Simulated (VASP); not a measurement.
# Si in VASP: further runs

Runs on Si. Level: PBEsol. Tasks: single point, relaxation of the atoms.

Everything below comes from runs of VASP 6.6.1. Logs are shortened: lines on timing, memory, paths and dates and some standing lists are left out, and cuts for length are marked.

## (1) The cell of the first run

The cell holds a slab with vacuum, 2 atoms: a = 3.842 Å, b = 3.842 Å, c = 17.358 Å, α = 90.00°, β = 90.00°, γ = 90.00°.

## (2) Single point, PBEsol

INCAR reads:

```
SYSTEM = Si
PREC = Accurate
ENCUT = 520
EDIFF = 1E-6
ISMEAR = -1
SIGMA = 0.02
LREAL = .FALSE.
LASPH = .TRUE.
NELM = 100
ALGO = Normal
ISIF = 2
LWAVE = .FALSE.
LCHARG = .FALSE.
LDIPOL = .TRUE.
IDIPOL = 3
DIPOL = 0.5 0.5 0.500
GGA = PS
NBANDS = 11
```

KPOINTS reads:

```
Automatic mesh
0
G
  7 7 1
  0 0 0
```

POSCAR reads:

```
Si
1.0
    3.8424174389      0.0000000000      0.0000000000
    0.0000000000      3.8424174389      0.0000000000
    0.0000000000      0.0000000000     17.3585000000
Si
2
Direct
    0.7500000000      0.0000000000      0.4608693230
    0.2500000000      0.0000000000      0.5391306770
```

Potentials or basis: VASP PAW PBE potentials, release 64 (Si).

Launch:

```sh
> cat potpaw_PBE.64/Si/POTCAR > POTCAR
> mpirun -np 1 vasp_std > vasp.out
```

OUTCAR:

```text
SYSTEM = Si
   PREC = Accurate
   ENCUT = 520
   EDIFF = 1E-6
   ISMEAR = -1
   LREAL = .FALSE.
   LASPH = .TRUE.
   NELM = 100
   ISIF = 2
   GGA = PS

 ion  position               nearest neighbor table
   1  0.750  0.000  0.461-   2 2.35   2 2.35
   2  0.250  0.000  0.539-   1 2.35   1 2.35

  LATTYP: Found a simple tetragonal cell.
 ALAT       =     3.8424174389
 C/A-ratio  =     4.5175986930

  Lattice vectors:

 A1 = (   3.8424174389,   0.0000000000,   0.0000000000)
 A2 = (   0.0000000000,   3.8424174389,   0.0000000000)
 A3 = (   0.0000000000,   0.0000000000,  17.3585000000)

Analysis of symmetry for initial positions (statically):
=====================================================================
 Subroutine PRICEL returns:
 Original cell was already a primitive cell.

 Routine SETGRP: Setting up the symmetry group for a
 simple tetragonal supercell.

 Subroutine GETGRP returns: Found  8 space group operations
 (whereof  4 operations were pure point group operations)
 out of a pool of 16 trial point group operations.

The static configuration has the point symmetry C_2h.
 The point group associated with its full space group is D_2h.

Analysis of symmetry for dynamics (positions and initial velocities):
=====================================================================
 Subroutine PRICEL returns:
 Original cell was already a primitive cell.

 Routine SETGRP: Setting up the symmetry group for a
 simple tetragonal supercell.

 Subroutine GETGRP returns: Found  8 space group operations
 (whereof  4 operations were pure point group operations)
 out of a pool of 16 trial point group operations.

The dynamic configuration has the point symmetry C_2h.
 The point group associated with its full space group is D_2h.

 Subroutine INISYM returns: Found  8 space group operations
 (whereof  4 operations are pure point group operations),
 and found     1 'primitive' translations

----------------------------------------------------------------------------------------

                                     Primitive cell

  volume of cell :     256.2839

  direct lattice vectors                    reciprocal lattice vectors
     3.842417439  0.000000000  0.000000000     0.260252827  0.000000000  0.000000000
     0.000000000  3.842417439  0.000000000     0.000000000  0.260252827  0.000000000
     0.000000000  0.000000000 17.358500000     0.000000000  0.000000000  0.057608664

  length of vectors
     3.842417439  3.842417439 17.358500000     0.260252827  0.260252827  0.057608664

  position of ions in fractional coordinates (direct lattice)
     0.750000000  0.000000000  0.460869323
     0.250000000  0.000000000  0.539130677

  ion indices of the primitive-cell ions
   primitive index   ion index
                 1           1
                 2           2

----------------------------------------------------------------------------------------

 KPOINTS: Automatic mesh

Automatic generation of k-mesh.
 Grid dimensions read from file:
 generate k-points for:    7    7    1

 Generating k-lattice:

  Cartesian coordinates                     Fractional coordinates (reciprocal lattice)
     0.037178975  0.000000000  0.000000000     0.142857143  0.000000000  0.000000000
     0.000000000  0.037178975  0.000000000     0.000000000  0.142857143  0.000000000
     0.000000000  0.000000000  0.057608664     0.000000000  0.000000000  1.000000000

  Length of vectors
     0.037178975  0.037178975  0.057608664

  Shift w.r.t. Gamma in fractional coordinates (k-lattice)
     0.000000000  0.000000000  0.000000000

 Subroutine IBZKPT returns following result:
 ===========================================

 Found     16 irreducible k-points:

 Following reciprocal coordinates:
            Coordinates               Weight
  0.000000  0.000000  0.000000      1.000000
  0.142857  0.000000  0.000000      2.000000
  0.000000  0.142857  0.000000      2.000000
  0.285714  0.000000  0.000000      2.000000
  0.000000  0.285714  0.000000      2.000000
  0.428571  0.000000  0.000000      2.000000
[... 8 lines left out ...]
 -0.285714  0.428571  0.000000      4.000000
  0.428571  0.428571  0.000000      4.000000
   k-points           NKPTS =     16   k-points in BZ     NKDIM =     16   number of bands    NBANDS=     11
   number of dos      NEDOS =    301   number of ions     NIONS =      2
   total plane-waves  NPLWV = 126000
   dimension x,y,z NGX =    30 NGY =   30 NGZ =  140
   dimension x,y,z NGXF=    60 NGYF=   60 NGZF=  280
   ions per type =               2
   NGX,Y,Z   is equivalent  to a cutoff of  12.98, 12.98, 13.41 a.u.
   NGXF,Y,Z  is equivalent  to a cutoff of  25.96, 25.96, 26.82 a.u.
 SYSTEM =  Si
   PREC   = accura    normal or accurate (medium, high low for compatibility)
   ISTART =      0    job   : 0-new  1-cont  2-samecut
   ICHARG =      2    charge: 1-file 2-atom 10-const
   ISPIN  =      1    spin polarized calculation?
   LNONCOLLINEAR =      F non collinear calculations
   LSORBIT =      F    spin-orbit coupling
   LASPH  =      T    aspherical Exc in radial PAW
   ENCUT  =  520.0 eV  38.22 Ry    6.18 a.u.   7.14  7.14 32.28*2*pi/ulx,y,z
   NELM   =    100;   NELMIN=  2; NELMDL= -5     # of ELM steps
   EDIFF  = 0.1E-05   stopping-criterion for ELM
   LREAL  =      F    real-space projection
   EDIFFG = 0.1E-04   stopping-criterion for IOM
   NSW    =      0    number of steps for IOM
   IBRION =     -1    ionic relax: 0-MD 1-quasi-New 2-CG
   NFREE  =      0    steps in history (QN), initial steepest desc. (CG)
   ISIF   =      2    stress and relaxation
   ISYM   =      2    0-nonsym 1-usesym 2-fastsym
   POTIM  = 0.5000    time-step for ionic-motion
   TEBEG  =    0.0;   TEEND  =   0.0 temperature during run
   PSTRESS=    0.0 pullay stress
   NELECT =       8.0000    total number of electrons
   NUPDOWN=      -1.0000    fix difference up-down
   EMIN   =  10.00;   EMAX   =-10.00  energy-range for DOS
   EFERMI =   0.00;   METHOD = LEGACY
   ISMEAR =    -1;   SIGMA  =   0.02  broadening in eV -4-tet -1-fermi 0-gaus
   EFERMI_NEDOS =   21; number of points for ismear=-14 and -15
   IALGO  =     38    algorithm
   IMIX   =      4    mixing-type and parameters
     AMIX     =   0.40;   BMIX     =  1.00
     AMIX_MAG =   1.60;   BMIX_MAG =  1.00
  volume/ion in A,a.u.               =     128.14       864.74
  Fermi-wavevector in a.u.,A,eV,Ry     =   0.515463  0.974084  3.615101  0.265702
  Thomas-Fermi vector in A             =   1.530921
   LORBIT       =      0    0 simple, 1 ext, 2 COOP (PROOUT), +10 PAW based schemes
   GGA     = PS    functional components
   LHFCALC =     F    Hartree Fock is set to
   AEXX    =    0.0000 exact exchange contribution
   IVDW    =     0    specifies the selected vdW correction
   LEPSILON=     F    determine dielectric tensor
   LRPA    =     F    only Hartree local field effects (RPA)
 non-spin polarized calculation
  energy-cutoff  :      520.00
  volume of cell :      256.28
 maximum number of plane-waves:      6924
 NGX is ok and might be reduce to    30

 dipolmoment           0.000000      0.000000      0.000000 electrons x Angstroem

 number of electron       8.0000000 magnetization

 dipolmoment           0.000000      0.000000     -0.000000 electrons x Angstroem

 Free energy of the ion-electron system (eV)
  ---------------------------------------------------
  ext. energy  EPLUGINS =         0.00000000
  ---------------------------------------------------
  free energy    TOTEN  =        -8.21804167 eV

  energy without entropy =       -8.21549395  energy(sigma->0) =       -8.21676781

 E-fermi :  -2.9458     XC(G=0):  -2.5154

 val. band max:       -3.0666658762   @ k =   0.4286   0.2857   0.0000
 cond. band min:      -2.9114771318   @ k =   0.2857   0.1429   0.0000
 fundamental gap:      0.1551887444
 Fermi energy:        -2.9458023510

 k-point     1 :       0.0000    0.0000    0.0000
  band No.  band energies     occupation
      1     -12.4402      2.00000
      2      -6.9839      2.00000
      3      -4.0919      2.00000
      4      -2.4940      0.00000
      5      -2.4441      0.00000
      6      -0.8456      0.00000
      7       1.4276      0.00000
      8       1.5114      0.00000
      9       1.8967      0.00000
     10       1.8999      0.00000
     11       2.4764      0.00000

 k-point     2 :       0.1429    0.0000    0.0000
  band No.  band energies     occupation
      1     -12.2500      2.00000
      2      -7.1224      2.00000
      3      -4.9656      2.00000
      4      -2.5134      0.00000
      5      -2.2754      0.00000
      6       0.6074      0.00000
      7       1.2050      0.00000
      8       1.6626      0.00000
      9       1.7187      0.00000
     10       1.9455      0.00000
     11       2.0822      0.00000

 k-point     3 :       0.0000    0.1429    0.0000
  band No.  band energies     occupation
      1     -12.3452      2.00000
      2      -6.8657      2.00000
      3      -4.0332      2.00000
      4      -3.4210      2.00000
      5      -2.2943      0.00000
      6      -0.7314      0.00000
      7       0.9653      0.00000
      8       1.6950      0.00000
      9       1.7116      0.00000
     10       2.5585      0.00000
     11       2.7795      0.00000
[... 155 lines left out ...]
 k-point    15 :      -0.2857    0.4286    0.0000
  band No.  band energies     occupation
      1     -11.1374      2.00000
      2      -7.5177      2.00000
      3      -4.9013      2.00000
      4      -4.7128      2.00000
      5      -2.2425      0.00000
      6      -1.8361      0.00000
      7       1.5621      0.00000
      8       1.6133      0.00000
      9       3.7228      0.00000
     10       3.8131      0.00000
     11       4.2207      0.00000

 k-point    16 :       0.4286    0.4286    0.0000
  band No.  band energies     occupation
      1     -10.2128      2.00000
      2      -8.9648      2.00000
      3      -4.0734      2.00000
      4      -4.0320      2.00000
      5      -3.1209      1.99969
      6      -2.9014      0.19563
      7       1.9049      0.00000
      8       1.9602      0.00000
      9       2.9851      0.00000
     10       3.0623      0.00000
     11       4.9839      0.00000

------------------------ aborting loop because EDIFF is reached ----------------------------------------

 vacuum level on the upper side and lower side of the slab       (xc-potential included)        -0.130        -0.130

  FORCE on cell =-STRESS in cart. coord.  units (eV):
  Direction    XX          YY          ZZ          XY          YZ          ZX
  --------------------------------------------------------------------------------------
  -------------------------------------------------------------------------------------
  Total       -1.8929261     -2.1757141     -1.6133171      0.0000000      0.0000000     -0.0000000
  in kB      -11.8337653    -13.6016353    -10.0857697      0.0000000      0.0000000     -0.0000000
  external PRESSURE =     -11.8403901 kB  Pullay stress =       0.0000000 kB

 VOLUME and BASIS-vectors are now :
 -----------------------------------------------------------------------------
  energy-cutoff  :      520.00
  volume of cell :      256.28
      direct lattice vectors                 reciprocal lattice vectors
     3.842417439  0.000000000  0.000000000     0.260252827  0.000000000  0.000000000
     0.000000000  3.842417439  0.000000000     0.000000000  0.260252827  0.000000000
     0.000000000  0.000000000 17.358500000     0.000000000  0.000000000  0.057608664

 POSITION                                       TOTAL-FORCE (eV/Angst)
 -----------------------------------------------------------------------------------
      2.88181      0.00000      8.00000         0.000000      0.000000      1.185966
      0.96060      0.00000      9.35850         0.000000      0.000000     -1.185966
 -----------------------------------------------------------------------------------
    total drift:                                0.000000      0.000000     -0.000000

  FREE ENERGIE OF THE ION-ELECTRON SYSTEM (eV)
  ---------------------------------------------------
  free  energy   TOTEN  =        -8.2180416669 eV

  energy  without entropy=       -8.2154939518  energy(sigma->0) =       -8.21676781

 vacuum level on the upper side and lower side of the slab         1.550         1.550
```

Run time: 56 s. Hardware: 1 thread of Intel Xeon Platinum 8488C (Sapphire Rapids), shared host; peak memory 0.35 GiB.

Results:

```
Free energy            : -8.2180 eV
Largest force          : 1.186 eV/Å
Band gap on the k mesh : zero (bands 4 and 5 overlap by 0.63 eV)
```

Forces in eV/Å, atoms in the order of the input:
```
Si   0.000  0.000  1.186
Si   0.000  0.000 -1.186
```

Caveat: the PAW data sets were made with another functional, which shifts forces and pressure a little.

## (3) Single point, PBEsol

INCAR reads:

```
PREC = Accurate
ENCUT = 520
EDIFF = 1E-6
ISMEAR = -1
SIGMA = 0.02
LREAL = F
LASPH = T
NELM = 100
ALGO = Normal
ISIF = 2
LWAVE = F
LCHARG = T
LDIPOL = T
IDIPOL = 3
DIPOL = 0.5 0.5 0.500
GGA = PS
LELF = T
LVHAR = T
LVACPOTAV = T
NBANDS = 11
```

KPOINTS reads:

```
Automatic mesh
0
Gamma
  7 7 1
```

POSCAR is that of step 2.

Potentials or basis: VASP PAW PBE potentials, release 64 (Si).

Launch:

```sh
> cat potpaw_PBE.64/Si/POTCAR > POTCAR
> mpirun -np 1 vasp_std > vasp.out
```

Run time: 60 s. Hardware: 1 thread of Intel Xeon Platinum 8488C (Sapphire Rapids), shared host; peak memory 0.35 GiB.

It converged, with:

```
Free energy            : -8.2180 eV
Largest force          : 1.186 eV/Å
Band gap on the k mesh : zero (bands 4 and 5 overlap by 0.63 eV)
```

Forces on the atoms (eV/Å):
```
Si   0.000  0.000  1.186
Si   0.000  0.000 -1.186
```

Levels at points of the mesh, in eV from the Fermi level:
```tsv
k point	band 2	band 3	band 4	band 5	band 6	band 7
(0.00, 0.00, 0.00)	-4.04	-1.15	0.45	0.50	2.10	4.37
```

Caveat: the PAW data sets were made with another functional, which shifts forces and pressure a little.

## (4) Single point, PBEsol

INCAR reads:

```
SYSTEM = Si
ALGO = Normal ; DIPOL = 0.5 0.5 0.500
EDIFF = 1E-6 ; ENCUT = 520
GGA = PS ; IDIPOL = 3
ISIF = 2 ; ISMEAR = -1
LASPH = .TRUE. ; LCHARG = .FALSE.
LDIPOL = .TRUE. ; LREAL = .FALSE.
LWAVE = .FALSE. ; NBANDS = 11
NELM = 80 ; PREC = Accurate
SIGMA = 0.02
```

KPOINTS reads:

```
k-points
0
G
  7 7 1
  0 0 0
```

POSCAR reads:

```
Si
1.0
    3.8424174389      0.0000000000      0.0000000000
    0.0000000000      3.8424174389      0.0000000000
    0.0000000000      0.0000000000     17.3585000000
Si
2
Direct
    0.7500000000      0.0000000000      0.4662267901
    0.2500000000      0.0000000000      0.5337732099
```

Launch:

```sh
> cat potpaw_PBE.64/Si/POTCAR > POTCAR
> mpirun -np 1 vasp_std > vasp.out
```

Wall time 61 s (1 thread of Intel Xeon Platinum 8488C (Sapphire Rapids), shared host); peak memory 0.35 GiB.

The run converged. Its results:

- Free energy: -8.3172 eV
- Largest force: 0.011 eV/Å
- Band gap on the k mesh: zero (bands 4 and 5 overlap by 0.50 eV)

Forces on the atoms (eV/Å):
```
Si   0.000  0.000 -0.011
Si   0.000  0.000  0.011
```

Levels at points of the mesh, in eV from the Fermi level:
```csv
k point,band 1,band 2,band 3,band 4,band 5,band 6,band 7,band 8,band 9
"(0.00, 0.00, 0.00)",-9.84,-3.68,-1.77,0.25,0.88,1.75,4.50,4.58,4.79
```

Caveat: the PAW data sets were made with another functional, which shifts forces and pressure a little.

## (5) Single point, PBEsol

INCAR reads:

```
ALGO     = Normal         # electronic algorithm
DIPOL    = 0.5 0.5 0.500
EDIFF    = 1E-6           # SCF threshold, eV
EFIELD   = -0.5         
ENCUT    = 520            # plane-wave cutoff, eV
GGA      = PS             # functional
IDIPOL   = 3            
ISIF     = 2              # what is computed and relaxed
ISMEAR   = -1             # smearing method
LASPH    = True           # aspherical terms in the spheres
LCHARG   = False          # write CHGCAR
LDIPOL   = True         
LREAL    = False          # projectors in reciprocal space
LWAVE    = False          # write WAVECAR
NBANDS   = 11             # bands
NELM     = 60             # most SCF steps
PREC     = Accurate       # precision mode
SIGMA    = 0.02           # smearing width, eV
```

KPOINTS reads:

```
k-points
0
Gamma
  7 7 1
```

POSCAR is that of step 4.

Launch:

```sh
> cat potpaw_PBE.64/Si/POTCAR > POTCAR
> mpirun -np 1 vasp_std > vasp.out
```

Wall time 57 s (1 thread of Intel Xeon Platinum 8488C (Sapphire Rapids), shared host); peak memory 0.35 GiB.

The run converged. Its results:

- Free energy: -8.3545 eV
- Largest force: 0.018 eV/Å
- Band gap on the k mesh: zero (bands 4 and 5 overlap by 0.50 eV)

Forces on the atoms (eV/Å):
```
Si   0.000  0.000 -0.018
Si   0.000  0.000  0.018
```

Levels at points of the mesh, in eV from the Fermi level:
```csv
k point,band 2,band 3,band 4,band 5,band 6,band 7
"(0.00, 0.00, 0.00)",-3.68,-1.77,0.25,0.86,1.75,2.89
```

Caveat: the PAW data sets were made with another functional, which shifts forces and pressure a little.

## (6) Relaxation of the atoms, PBEsol

INCAR reads:

```
PREC = Accurate ; ENCUT = 520
EDIFF = 1E-6 ; ISMEAR = -1
SIGMA = 0.02 ; LREAL = F
LASPH = T ; NELM = 60
ALGO = Normal ; ISIF = 2
LWAVE = F ; LCHARG = F
LDIPOL = T ; IDIPOL = 3
DIPOL = 0.5 0.5 0.500 ; GGA = PS
IBRION = 2 ; NSW = 60
EDIFFG = -0.01
```

KPOINTS reads:

```
regular mesh
0
Gamma
  7 7 1
```

POSCAR reads:

```
Si
1.0
    3.8424174389      0.0000000000      0.0000000000
    0.0000000000      3.8424174389      0.0000000000
    0.0000000000      0.0000000000     17.3585000000
Si
2
Direct
    0.7500000000      0.0000000000      0.4608693230
    0.2500000000      0.0000000000      0.5391306770
```

Potentials or basis: VASP PAW PBE potentials, release 64 (Si).

Launch:

```sh
> cat potpaw_PBE.64/Si/POTCAR > POTCAR
> mpirun -np 1 vasp_std > vasp.out
```

Run time: 1.7 min. Hardware: 1 thread of Intel Xeon Platinum 8488C (Sapphire Rapids), shared host; peak memory 0.35 GiB.

It converged, with:

| Item | Value |
| --- | --- |
| Free energy | -8.3172 eV |
| Energy gained by relaxing | 49.6 meV/atom |
| Ionic steps | 4 |
| Band gap on the k mesh | zero (bands 4 and 5 overlap by 0.51 eV) |

The path:
| step | energy change (eV) | largest force (eV/Å) | pressure (GPa) |
| --- | --- | --- | --- |
| 1 | 0.0000 | 1.1860 | -1.18 |
| 2 | -0.0870 | 0.3582 | -0.76 |
| 3 | -0.0988 | 0.0642 | -0.59 |
| 4 | -0.0992 | 0.0016 | -0.54 |

Final structure:
```
CELL_PARAMETERS angstrom
3.84242 0.00000 0.00000
0.00000 3.84242 0.00000
0.00000 0.00000 17.35850
ATOMIC_POSITIONS crystal
Si 0.75000 0.00000 0.46616
Si 0.25000 0.00000 0.53384
```

Levels at points of the mesh, in eV from the Fermi level:
```csv
k point,band 2,band 3,band 4,band 5,band 6,band 7
"(0.00, 0.00, 0.00)",-3.69,-1.76,0.26,0.87,1.75,4.48
```

Caveat: the PAW data sets were made with another functional, which shifts forces and pressure a little.

## (7) The runs side by side

```tsv
task	cell	electric field (eV/Å)	gap on the mesh (eV)	largest force (eV/Å)
single point	as given, atomic positions A	-	none	1.19
single point	as given, atomic positions B	-	none	0.01
single point	as given, atomic positions B	-0.5 eV/Å	none	0.02
relaxation of the atoms	atoms relaxed, atomic positions A	-	none	-
```

Alike in all rows: level PBEsol; potentials or basis VASP PAW PBE potentials, release 64 (Si); no spin polarisation; k mesh 7 × 7 × 1; cutoff (eV) 520; smearing fermi-dirac 0.02 eV.

Caveats: the PAW data sets were made with another functional, which shifts forces and pressure a little.

Total energies depend on the potentials used, so only differences within one code and one set of settings carry meaning.

The gap in the log of VASP goes by the Fermi energy; the results here count the filled bands.